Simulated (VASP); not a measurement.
A run of VASP 6.6.1 is set up as follows.

File INCAR:

```
  PREC = Accurate
  ENCUT = 500
  EDIFF = 1E-6
  ISMEAR = 0
  SIGMA = 0.1
  LREAL = F
  LASPH = T
  NELM = 120
  ALGO = Normal
  ISIF = 2
  LWAVE = F
  LCHARG = T
  GGA = PS
  LELF = T
  LVHAR = T
  NBANDS = 24
  GGA_COMPAT = F
```

The input KPOINTS:

```
Automatic mesh
0
Gamma
  6 6 4
```

The input POSCAR:

```
Y
1.0
    5.5579726013      0.0000000001      0.0000000000
   -2.7789863007      4.8133454662      0.0000000000
    0.0000000000      0.0000000000      3.5080466607
Y
3
Direct
    0.3333861994      0.0000000000      0.3333333333
    0.0000000000      0.3333861994      0.6666666667
    0.6666138006      0.6666138006      0.0000000000
```

Potentials or basis: VASP PAW PBE potentials, release 64 (Y_sv).

The run is started by

```bash
$ cat potpaw_PBE.64/Y_sv/POTCAR > POTCAR
$ mpirun -np 1 vasp_std > vasp.out
```

(1) Predict the band gap on the k mesh.

(2) Predict the pressure.

## Answers

(1) zero (an odd number of electrons rules out a gap without spin polarisation).

(2) 0.1 GPa.

Caveat: the k points lie up to 0.45 Å⁻¹ apart, too coarse for converged energies and pressures of a metal; the PAW data sets were made with another functional, which shifts forces and pressure a little.

Time and hardware: the PBEsol single point behind this (3 atoms in its input) took 52 s (wall time) on one MPI rank of Intel Xeon 8481C. The host was shared with other jobs, which can slow a run.
